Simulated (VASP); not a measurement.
Wanted: the native input for a VASP 6.6.1 run.

| Property | Result |
| --- | --- |
| Task | single point |
| Functional | LDA |
| Potentials or basis | VASP PAW LDA potentials, release 64 (Fe, Br, I) |
| Cutoff | 520 eV |
| k mesh | 12 × 12 × 1 |
| Occupations | gaussian, width 0.01 eV |
| Spin | no spin polarisation |
| Dipole correction | yes |
| Further INCAR settings | ALGO = Normal; EDIFF = 1e-07; NBANDS = 18 |

The structure of FeIBr lies in POSCAR:

```
FeIBr
1.0
    3.6479053595      0.0000000000      0.0000000000
   -1.8239526797      3.1591787119      0.0000000000
    0.0000000000      0.0000000000     30.5051164816
Fe Br I
1 1 1
Direct
    0.3333333333      0.6666666667      0.2906692211
    0.6666666667      0.3333333333      0.3486891758
    0.6666666667      0.3333333333      0.2457390266
```

One way to write it, as run:

INCAR

```
ALGO = Normal
DIPOL = 0.5 0.5 0.295
EDIFF = 1E-7
ENCUT = 520
IDIPOL = 3
ISIF = 2
ISMEAR = 0
LASPH = True
LCHARG = False
LDIPOL = True
LREAL = False
LWAVE = False
NBANDS = 18
NELM = 60
PREC = Accurate
SIGMA = 0.01
```

KPOINTS

```
k-points
0
Gamma
  12 12 1
```

Potentials or basis: VASP PAW LDA potentials, release 64 (Fe, Br, I).

Launch:

```bash
$ cat potpaw_LDA.64/Fe/POTCAR potpaw_LDA.64/Br/POTCAR potpaw_LDA.64/I/POTCAR > POTCAR
$ mpirun -np 1 vasp_std > vasp.out
```

It gave:

```json
{
 "Largest force": "1.116 eV/Å",
 "Band gap on the k mesh": "0.12 eV, indirect (least direct gap 0.13 eV)"
}
```

Caveat: spin-orbit coupling is left out, which moves the levels of the heavy elements.

Run time: 5 min on 1 thread of Intel(R) Xeon(R) Platinum 8488C (Sapphire Rapids), on a shared host, peak memory 0.44 GiB.
